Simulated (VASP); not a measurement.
## TlNiF4: single point with PBE

Crystal: TlNiF4.

```
CELL_PARAMETERS angstrom
3.59031 0.00000 0.00000
0.00000 3.59031 0.00000
0.00000 0.00000 6.31019
ATOMIC_POSITIONS crystal
Tl 0.50000 0.50000 0.50000
Ni 0.00000 0.00000 0.00000
F 0.50000 0.00000 0.00000
F 0.00000 0.50000 0.00000
F 0.00000 0.00000 0.27370
F 0.00000 0.00000 0.72630
```

```json
{
 "Program": "VASP 6.6.1",
 "Task": "single point",
 "Functional": "PBE",
 "Potentials or basis": "VASP PAW PBE potentials, release 64 (Tl_d, Ni_sv_GW, F)",
 "Cutoff": "700 eV",
 "k mesh": "5 × 5 × 3",
 "Occupations": "fermi-dirac, width 0.1 eV",
 "Spin": "no spin polarisation",
 "Dipole correction": "no",
 "Further INCAR settings": "ALGO = Normal; EDIFF = 1e-06; NBANDS = 38"
}
```

```yaml
Pressure: 16.5 GPa
Largest_force: 2.510 eV/Å
Band_gap_on_the_k_mesh: zero (an odd number of electrons rules out a gap without spin polarisation)
```

Forces on the atoms (eV/Å):
```
Tl   0.000  0.000  0.000
Ni   0.000  0.000  0.000
F    0.000  0.000  0.000
F    0.000  0.000  0.000
F    0.000  0.000  2.510
F    0.000  0.000 -2.510
```

Stress tensor (GPa, compression positive):
```
16.22  0.00  0.00
 0.00 16.22  0.00
 0.00  0.00 16.96
```

Levels at points of the mesh, in eV from the Fermi level:
| k point | band 27 | band 28 | band 29 | band 30 | band 31 | band 32 | band 33 | band 34 |
| --- | --- | --- | --- | --- | --- | --- | --- | --- |
| (0.00, 0.00, 0.00) | -2.39 | -1.47 | -1.47 | -1.46 | -0.10 | 3.86 | 8.09 | 8.33 |

It took 38 s on 1 thread of Intel(R) Xeon(R) 6975P-C (Granite Rapids) (shared host), peak memory 0.26 GiB.

Caveat: the cell stands under pressure; spin-orbit coupling is left out, which moves the levels of the heavy elements; an odd number of electrons without spin polarisation forces a metal; a magnetic or distorted state may lie lower; the run has no spin polarisation; semilocal functionals often make such compounds metallic where correlation or magnetic order opens a gap, which also shifts bond lengths. With open d or f shells a metallic result of PBE can be an artefact of self-interaction; +U or a hybrid may open a gap.
